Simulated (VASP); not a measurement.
# LiAl72O108 (a cell with a defect) in VASP: notebook

Runs on LiAl72O108 (a cell with a defect). Level: PBE. Tasks: single point.

Program: VASP 6.6.1. These are calculated values, not measurements. Logs are shortened: lines on timing, memory, paths and dates and some standing lists are left out, and cuts for length are marked.

## Step 1: The cell of the first run

The cell holds a defect, 181 atoms: a = 14.424 Å, b = 14.424 Å, c = 10.361 Å, α = 62.35°, β = 62.35°, γ = 60.00°.

## Step 2: Single point, PBE

INCAR reads:

```
PREC     = Accurate       # precision mode
ENCUT    = 520            # plane-wave cutoff, eV
EDIFF    = 1E-6           # SCF threshold, eV
ISMEAR   = -1             # smearing method
SIGMA    = 0.01           # smearing width, eV
LREAL    = Auto         
LASPH    = T              # aspherical terms in the spheres
NELM     = 100            # most SCF steps
ALGO     = Normal         # electronic algorithm
ISIF     = 2              # what is computed and relaxed
LWAVE    = F              # write WAVECAR
LCHARG   = F              # write CHGCAR
GGA      = PE             # functional
NELECT   = 866.0        
NBANDS   = 530            # bands
LUSENCCL = F
```

KPOINTS reads:

```
regular mesh
0
Gamma
  1 1 1
```

POSCAR reads:

```
LiAl72O108
1.0
   -7.2118252900     12.4912478100      0.0000000000
  -14.4236505700      0.0000000000      0.0000000000
   -4.8078835200      2.7758328500      8.7484141900
Al O Li
72 108 1
Direct
    0.1184719279      0.1166104516      0.4714926512
    0.0496887839      0.0490454182      0.2779576901
    0.2821650196      0.2839590516      0.2237706123
    0.2158095578      0.2160820844      0.0286185581
    0.1183097349      0.1169782081      0.9718376171
    0.0496537341      0.0485650065      0.7784369661
[... 173 lines left out ...]
    0.9157702883      0.8154561503      0.8754386605
    0.5701217908      0.4048016866     -0.1892547568
```

Potentials or basis: VASP PAW PBE potentials, release 64 (Al, O, Li_sv).

Started as:

```
$ cat potpaw_PBE.64/Al/POTCAR potpaw_PBE.64/O/POTCAR potpaw_PBE.64/Li_sv/POTCAR > POTCAR
$ mpirun -np 1 vasp_gam > vasp.out
```

OUTCAR:

```text
PREC = Accurate
   ENCUT = 520
   EDIFF = 1E-6
   ISMEAR = -1
   LREAL = Auto
   LASPH = T
   NELM = 100
   ISIF = 2
   GGA = PE
   NELECT = 866.0

 ion  position               nearest neighbor table
   1  0.118  0.117  0.471-  78 1.87  74 1.87  77 1.88  79 1.99 105 1.99 154 1.99   6 2.69  56 2.80
                            24 2.81   8 2.83  26 3.23   2 3.25  10 3.26
   2  0.050  0.049  0.278- 150 1.87  74 1.87 101 1.87  99 1.99 148 1.99  73 1.99   5 2.68  19 2.81
                            51 2.82  67 2.82  49 3.24  17 3.24   1 3.25
   3  0.282  0.284  0.224-  75 1.87 109 1.88  88 1.88  78 1.98  86 1.98 113 2.00   8 2.67  10 2.80
                            26 2.82  34 2.85  28 3.23   4 3.25  12 3.29
   4  0.216  0.216  0.029-  73 1.87  76 1.87  75 1.88 119 1.99  92 1.99  84 1.99   7 2.68  29 2.81
                             5 2.82  13 2.82  51 3.24   3 3.25  19 3.25
   5  0.118  0.117  0.972-  83 1.87  84 1.87  80 1.87  99 1.98  73 1.99 148 2.00   2 2.68  20 2.81
                             4 2.82  52 2.82  30 3.24   6 3.26  14 3.26
   6  0.050  0.049  0.778- 107 1.87  80 1.87 156 1.88 154 1.99 105 1.99  79 1.99   1 2.69  55 2.80
                            23 2.81  71 2.81  21 3.23   5 3.26  53 3.26
   7  0.284  0.283  0.722-  81 1.87 115 1.87  94 1.88  84 1.98 119 1.99  92 1.99   4 2.68  38 2.81
                            30 2.81  14 2.82   8 3.24  32 3.26  16 3.26
   8  0.217  0.216  0.529-  79 1.86  82 1.87  81 1.87 113 1.98  78 1.99  86 2.00   3 2.67  25 2.81
                             1 2.83   9 2.83  55 3.18   7 3.24  23 3.25
   9  0.117  0.451  0.473-  90 1.87  86 1.88  89 1.88 166 1.97  81 1.99  91 2.00  14 2.68  64 2.80
                             8 2.83  16 2.83  34 3.21  10 3.25  18 3.26
  10  0.049  0.383  0.278-  86 1.87 162 1.87  77 1.88  85 1.98  75 1.99 160 1.99  13 2.68   3 2.80
                            51 2.82  59 2.83  57 3.22   9 3.25   1 3.26
  11  0.281  0.619  0.225- 100 1.87 121 1.87  87 1.88  98 1.96 125 1.99  90 2.00  16 2.67  18 2.80
                            42 2.81  34 2.85  20 3.24  12 3.29  36 3.29  37 3.34
  12  0.210  0.553  0.030-  85 1.85  87 1.87  88 1.90 104 1.96  96 1.99 131 2.01  15 2.69  37 2.71
                            21 2.80  13 2.80  59 3.20  11 3.29   3 3.29
  13  0.116  0.451  0.972-  92 1.87  96 1.87  95 1.87 160 1.98  75 1.99  85 2.00  10 2.68  12 2.80
                            60 2.81   4 2.82  14 3.23  38 3.23  22 3.26
  14  0.050  0.384  0.779-  92 1.86 168 1.87  83 1.88  91 1.98 166 2.00  81 2.00   9 2.68  55 2.79
                            63 2.81   7 2.82  13 3.23  61 3.25   5 3.26
  15  0.283  0.618  0.723-  93 1.87 106 1.87 127 1.89  96 1.99 104 2.00 131 2.00  12 2.69  38 2.82
                            22 2.82  46 2.82  16 3.24  24 3.25  40 3.27
[... 199 lines left out ...]
 158  0.815  0.352  0.376-  57 1.86  58 1.88  56 1.99  51 2.01
 159  0.851  0.648  0.126-  59 1.87  60 1.87  69 1.99  66 1.99
 160  0.981  0.417  0.126-  51 1.87  60 1.88  13 1.98  10 1.99
 161  0.685  0.584  0.375-  57 1.86  66 1.88  40 1.97  35 2.00
[... 17 lines left out ...]
 179  0.685  0.916  0.876-  54 1.85  69 1.87  44 1.99  47 1.99
 180  0.916  0.815  0.875-  69 1.87  22 1.87  68 1.99  71 1.99
 181  0.570  0.405  0.811- 128 1.66 132 1.68 130 1.72 155 1.96  62 2.08  37 2.12  31 2.19  28 2.68
                            40 2.78

  LATTYP: Found a base centered monoclinic cell.
 ALAT       =    22.3331637557
 B/A-ratio  =     0.6458400040
 C/A-ratio  =     0.4639406111
 COS(beta)  =    -0.3285095199

  Lattice vectors:

 A1 = (  -2.4039417700,   9.7154149600,  -8.7484141900)
 A2 = (  -9.6157670500,  -2.7758328500,  -8.7484141900)
 A3 = (  -4.8078835200,   2.7758328500,   8.7484141900)

Analysis of symmetry for initial positions (statically):
=====================================================================
 Subroutine PRICEL returns:
 Original cell was already a primitive cell.

 Routine SETGRP: Setting up the symmetry group for a
 base centered monoclinic supercell.

 Subroutine GETGRP returns: Found  1 space group operations
 (whereof  1 operations were pure point group operations)
 out of a pool of  4 trial point group operations.

The static configuration has the point symmetry C_1 .

Analysis of symmetry for dynamics (positions and initial velocities):
=====================================================================
 Subroutine PRICEL returns:
 Original cell was already a primitive cell.

 Routine SETGRP: Setting up the symmetry group for a
 base centered monoclinic supercell.

 Subroutine GETGRP returns: Found  1 space group operations
 (whereof  1 operations were pure point group operations)
 out of a pool of  4 trial point group operations.

The dynamic configuration has the point symmetry C_1 .

 Subroutine INISYM returns: Found  1 space group operations
 (whereof  1 operations are pure point group operations),
 and found     1 'primitive' translations

----------------------------------------------------------------------------------------

                                     Primitive cell

  volume of cell :    1576.1965

  direct lattice vectors                    reciprocal lattice vectors
    -7.211825290 12.491247810  0.000000000     0.000000000  0.080056053 -0.025401429
   -14.423650570  0.000000000  0.000000000    -0.069330576 -0.040028027 -0.025401429
    -4.807883520  2.775832850  8.748414190     0.000000000  0.000000000  0.114306431

  length of vectors
    14.423650573 14.423650570 10.361261641     0.083989310  0.083989310  0.114306431

  position of ions in fractional coordinates (direct lattice)
     0.118471928  0.116610452  0.471492651
     0.049688784  0.049045418  0.277957690
     0.282165020  0.283959052  0.223770612
     0.215809558  0.216082084  0.028618558
     0.118309735  0.116978208  0.971837617
     0.049653734  0.048565006  0.778436966
[... 87 lines left out ...]
     0.314593376  0.416666584  0.626480512
     0.017875701  0.584010483  0.875846391
   k-points           NKPTS =      1   k-points in BZ     NKDIM =      1   number of bands    NBANDS=    530
   number of dos      NEDOS =    301   number of ions     NIONS =    181
   total plane-waves  NPLWV = 933120
   dimension x,y,z NGX =   108 NGY =  108 NGZ =   80
   dimension x,y,z NGXF=   216 NGYF=  216 NGZF=  160
   ions per type =              72 108   1
   NGX,Y,Z   is equivalent  to a cutoff of  12.45, 12.45, 12.84 a.u.
   NGXF,Y,Z  is equivalent  to a cutoff of  24.90, 24.90, 25.67 a.u.
 SYSTEM =  unknown system
   PREC   = accura    normal or accurate (medium, high low for compatibility)
   ISTART =      0    job   : 0-new  1-cont  2-samecut
   ICHARG =      2    charge: 1-file 2-atom 10-const
   ISPIN  =      1    spin polarized calculation?
   LNONCOLLINEAR =      F non collinear calculations
   LSORBIT =      F    spin-orbit coupling
   LASPH  =      T    aspherical Exc in radial PAW
   ENCUT  =  520.0 eV  38.22 Ry    6.18 a.u.  26.82 26.82 19.27*2*pi/ulx,y,z
   NELM   =    100;   NELMIN=  2; NELMDL= -5     # of ELM steps
   EDIFF  = 0.1E-05   stopping-criterion for ELM
   LREAL  =      T    real-space projection
   EDIFFG = 0.1E-04   stopping-criterion for IOM
   NSW    =      0    number of steps for IOM
   IBRION =     -1    ionic relax: 0-MD 1-quasi-New 2-CG
   NFREE  =      0    steps in history (QN), initial steepest desc. (CG)
   ISIF   =      2    stress and relaxation
   ISYM   =      2    0-nonsym 1-usesym 2-fastsym
   POTIM  = 0.5000    time-step for ionic-motion
   TEBEG  =    0.0;   TEEND  =   0.0 temperature during run
   PSTRESS=    0.0 pullay stress
   NELECT =     866.0000    total number of electrons
   NUPDOWN=      -1.0000    fix difference up-down
   EMIN   =  10.00;   EMAX   =-10.00  energy-range for DOS
   EFERMI =   0.00;   METHOD = LEGACY
   ISMEAR =    -1;   SIGMA  =   0.01  broadening in eV -4-tet -1-fermi 0-gaus
   EFERMI_NEDOS =   21; number of points for ismear=-14 and -15
   IALGO  =     38    algorithm
   IMIX   =      4    mixing-type and parameters
     AMIX     =   0.40;   BMIX     =  1.00
     AMIX_MAG =   1.60;   BMIX_MAG =  1.00
  volume/ion in A,a.u.               =       8.71        58.77
  Fermi-wavevector in a.u.,A,eV,Ry     =   1.340841  2.533822 24.461304  1.797855
  Thomas-Fermi vector in A             =   2.469122
   LORBIT       =      0    0 simple, 1 ext, 2 COOP (PROOUT), +10 PAW based schemes
   GGA     = PE    functional components
   LHFCALC =     F    Hartree Fock is set to
   AEXX    =    0.0000 exact exchange contribution
   IVDW    =     0    specifies the selected vdW correction
   LEPSILON=     F    determine dielectric tensor
   LRPA    =     F    only Hartree local field effects (RPA)
 non-spin polarized calculation
  energy-cutoff  :      520.00
  volume of cell :     1576.20
 maximum number of plane-waves:     21216
 NGX is ok and might be reduce to   108

 number of electron     866.0000091 magnetization

 Free energy of the ion-electron system (eV)
  ---------------------------------------------------
  ext. energy  EPLUGINS =         0.00000000
  ---------------------------------------------------
  free energy    TOTEN  =     -1355.17372859 eV

  energy without entropy =    -1355.17372859  energy(sigma->0) =    -1355.17372859

 E-fermi :   6.1614     XC(G=0): -11.5467

 val. band max:        5.8435027847   @ k =   0.0000   0.0000   0.0000
 cond. band min:      11.6701196773   @ k =   0.0000   0.0000   0.0000
 fundamental gap:      5.8266168925
 Fermi energy:         6.1613530605

 k-point     1 :       0.0000    0.0000    0.0000
  band No.  band energies     occupation
      1     -37.2616      2.00000
      2     -13.1899      2.00000
      3     -12.7102      2.00000
      4     -12.6664      2.00000
      5     -12.6548      2.00000
      6     -12.6443      2.00000
[... 437 lines left out ...]
    444      14.2446      0.00000
    445      14.3956      0.00000
 [bands above 445 left out]

------------------------ aborting loop because EDIFF is reached ----------------------------------------

  FORCE on cell =-STRESS in cart. coord.  units (eV):
  Direction    XX          YY          ZZ          XY          YZ          ZX
  --------------------------------------------------------------------------------------
  -------------------------------------------------------------------------------------
  Total       -3.8878188      1.4601533     -2.2629758     -0.5587137     -4.6845037     -2.8919494
  in kB       -3.9519027      1.4842214     -2.3002770     -0.5679232     -4.7617196     -2.9396181
  external PRESSURE =      -1.5893195 kB  Pullay stress =       0.0000000 kB

 VOLUME and BASIS-vectors are now :
 -----------------------------------------------------------------------------
  energy-cutoff  :      520.00
  volume of cell :     1576.20
      direct lattice vectors                 reciprocal lattice vectors
    -7.211825290 12.491247810  0.000000000     0.000000000  0.080056053 -0.025401429
   -14.423650570  0.000000000  0.000000000    -0.069330576 -0.040028027 -0.025401429
    -4.807883520  2.775832850  8.748414190     0.000000000  0.000000000  0.114306431

 POSITION                                       TOTAL-FORCE (eV/Angst)
 -----------------------------------------------------------------------------------
     -4.80323      2.78865      4.12481         0.002068      0.004135     -0.007104
     -2.40215      1.39224      2.43169        -0.001936      0.006530      0.008692
     -7.20651      4.14574      1.95764         0.007959      0.007761     -0.004874
     -4.81067      2.77517      0.25037        -0.000365      0.005653      0.010789
     -7.21296      4.17549      8.50204        -0.001250      0.005208     -0.008682
     -4.80121      2.78105      6.81009        -0.001534     -0.001048      0.008855
[... 173 lines left out ...]
    -22.57524     13.86919      7.65870        -0.002931      0.002912     -0.000059
    -13.84831      9.37203      7.09274        -0.180074     -0.458542     -0.749440
 -----------------------------------------------------------------------------------
    total drift:                               -0.016937     -0.037856      0.060710

  FREE ENERGIE OF THE ION-ELECTRON SYSTEM (eV)
  ---------------------------------------------------
  free  energy   TOTEN  =     -1355.1737285921 eV

  energy  without entropy=    -1355.1737285921  energy(sigma->0) =    -1355.17372859
```

Run time: 4.1 min. Hardware: 1 × NVIDIA H100 80GB with 1 thread of AMD EPYC 7R13 (Zen 3), shared host; peak memory 2.2 GiB.

What came out:

| Quantity | Value |
| --- | --- |
| Free energy | -1355.1737 eV |
| Largest force | 0.897 eV/Å |

Caveat: the k points lie up to 0.72 Å⁻¹ apart; the cell carries a net charge on a neutralising background, which shifts energy and pressure; the cell is charged against a uniform background, so pressure and absolute levels hang on convention; the cutoff is under 1.25 times the usual one of these potentials, so pressure, stress and relaxed cells hold a basis-set (Pulay) error.

## Step 3: Single point, PBE

INCAR reads:

```
SYSTEM = LiAl72O108
PREC     = Accurate       ! precision mode
ENCUT    = 520            ! plane-wave cutoff, eV
EDIFF    = 1E-6           ! SCF threshold, eV
ISMEAR   = -1             ! smearing method
SIGMA    = 0.01           ! smearing width, eV
LREAL    = Auto         
LASPH    = .True.         ! aspherical terms in the spheres
NELM     = 80             ! most SCF steps
ALGO     = Normal         ! electronic algorithm
ISIF     = 2              ! what is computed and relaxed
LWAVE    = .False.        ! write WAVECAR
LCHARG   = .False.        ! write CHGCAR
GGA      = PE             ! functional
NELECT   = 866.0        
NBANDS   = 530            ! bands
LUSENCCL = .False.
```

KPOINTS reads:

```
regular mesh
0
Gamma
  1 1 1
  0 0 0
```

POSCAR reads:

```
LiAl72O108
1.0
   -7.2118252900     12.4912478100      0.0000000000
  -14.4236505700      0.0000000000      0.0000000000
   -4.8078835200      2.7758328500      8.7484141900
Al O Li
72 108 1
Direct
    0.1180998907      0.1168072687      0.4716004421
    0.0494524682      0.0491957770      0.2779324283
    0.2823112618      0.2836059154      0.2240135135
    0.2156674785      0.2160318466      0.0288151652
    0.1178902234      0.1171978732      0.9717386278
    0.0493481833      0.0489027634      0.7784390236
[... 173 lines left out ...]
    0.9160168824      0.8152136029      0.8753384138
    0.5378800888      0.4535753054     -0.2293655692
```

Potentials or basis: VASP PAW PBE potentials, release 64 (Al, O, Li_sv).

Started as:

```
$ cat potpaw_PBE.64/Al/POTCAR potpaw_PBE.64/O/POTCAR potpaw_PBE.64/Li_sv/POTCAR > POTCAR
$ mpirun -np 1 vasp_gam > vasp.out
```

It took 4.1 min on 1 × NVIDIA H100 80GB with 1 thread of AMD EPYC 7R13 (Zen 3), shared host; peak memory 2.2 GiB.

Results (log left out):

| Property | Result |
| --- | --- |
| Free energy | -1356.3545 eV |
| Largest force | 1.926 eV/Å |

Levels at points of the mesh, in eV from the Fermi level:
```csv
k point,band 429,band 430,band 431,band 432,band 433,band 434,band 435,band 436,band 437,band 438
"(0.00, 0.00, 0.00)",-0.50,-0.49,-0.38,-0.38,-0.34,5.50,7.39,7.41,7.46,7.48
```

Caveat: the k points lie up to 0.72 Å⁻¹ apart; the cell carries a net charge on a neutralising background, which shifts energy and pressure; the cell is charged against a uniform background, so pressure and absolute levels hang on convention; the cutoff is under 1.25 times the usual one of these potentials, so pressure, stress and relaxed cells hold a basis-set (Pulay) error.
